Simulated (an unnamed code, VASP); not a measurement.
# Two plane-wave programs on MgCd3Se4

The input INCAR:

```
  PREC = Accurate
  ENCUT = 600
  EDIFF = 1E-6
  ISMEAR = 0
  SIGMA = 0.1
  LREAL = False
  LASPH = True
  NELM = 80
  ALGO = Normal
  ISIF = 3
  LWAVE = False
  LCHARG = False
  GGA = PE
  IBRION = 2
  NSW = 90
  EDIFFG = -0.04
```

KPOINTS

```
Automatic mesh
0
Gamma
  4 4 4
```

File POSCAR:

```
MgCd3Se4
1.0
    5.8676560200      0.0000000000      0.0000000000
    0.0000000000      5.8676560200      0.0000000000
    0.0000000000      0.0000000000      5.8676560200
Mg Cd Se
1 3 4
Direct
    0.5000000000      0.5000000000      0.5000000000
    0.0000000000      0.0000000000      0.5000000000
    0.0000000000      0.5000000000      0.0000000000
    0.5000000000      0.0000000000      0.0000000000
    0.7500000000      0.7500000000      0.7500000000
    0.7500000000      0.2500000000      0.2500000000
    0.2500000000      0.7500000000      0.2500000000
    0.2500000000      0.2500000000      0.7500000000
```

Input for the unnamed code:

```yaml
crystal:
  lattice:
    - [5.86765602, 0.0, 0.0]
    - [0.0, 5.86765602, 0.0]
    - [0.0, 0.0, 5.86765602]
  atoms:
    - { symbol: Mg, position: [0.5, 0.5, 0.5] }
    - { symbol: Cd, position: [0.0, 0.0, 0.5] }
    - { symbol: Cd, position: [0.0, 0.5, 0.0] }
    - { symbol: Cd, position: [0.5, 0.0, 0.0] }
    - { symbol: Se, position: [0.75, 0.75, 0.75] }
    - { symbol: Se, position: [0.75, 0.25, 0.25] }
    - { symbol: Se, position: [0.25, 0.75, 0.25] }
    - { symbol: Se, position: [0.25, 0.25, 0.75] }
basis:
  ecutwfc: 420
kpoints:
  mp_grid: { grid: [4, 4, 4] }
hamiltonian:
  xc: pbe
scf:
  occupations: { method: gaussian, width: 0.1 }
  lower_state_search: "off"
output:
  forces: true
  stress: true
  eigenvalues: true
relax:
  adjacent_minimum: "off"
  f_tol: 0.04
  max_steps: 70
  cell: { stress_tol: 0.4 }
```

Alike in both runs: task relaxation of cell and atoms; functional PBE; k mesh 4 × 4 × 4; occupations gaussian, width 0.1 eV; no spin polarisation.

```csv
,VASP,unnamed code
version,VASP 6.6.1,unnamed code
potentials or method,"VASP PAW PBE potentials, release 64 (Mg, Cd, Se), cutoff 600 eV","scalar-relativistic, plane waves, PAW"
valence electrons in the cell,62,134
```

|  | VASP | unnamed code | unnamed code less VASP |
| --- | --- | --- | --- |
| gap on the k mesh at the Fermi level, each at its own relaxed structure (eV) | 0.98 | 0.98 | +0.001 |
| relaxed volume (Å³/atom) | 29.12 | 29.09 | -0.032 |
| relaxed cell length with the largest relative difference (Å) | 6.153 | 6.151 | -0.0023 |

VASP's potentials hold 62 valence electrons a cell and the unnamed code's 134, so a difference there can come from the potentials and not from the codes.

Noted on VASP's run: the volume moved by over 15 %.

Cost of the runs:

|  | unnamed code | VASP |
| --- | --- | --- |
| wall time | 59 s | not given |
| run on | 1 thread | 1 core |
| processor | Arm Neoverse V2 | Intel Xeon Platinum 8488C (Sapphire Rapids) |
| launch command | `dft run input.yaml --threads 1 --pin off --max-ram 2560MiB --backend cpu --events-out ev --progress --plain --runs-dir out` | `mpirun -np 1 vasp_std > vasp.out` |

Each time is that of a single run on a host shared with other jobs, which can slow it. The unnamed code's time covers its whole relaxation, of 4 steps. The unnamed code was a development build.
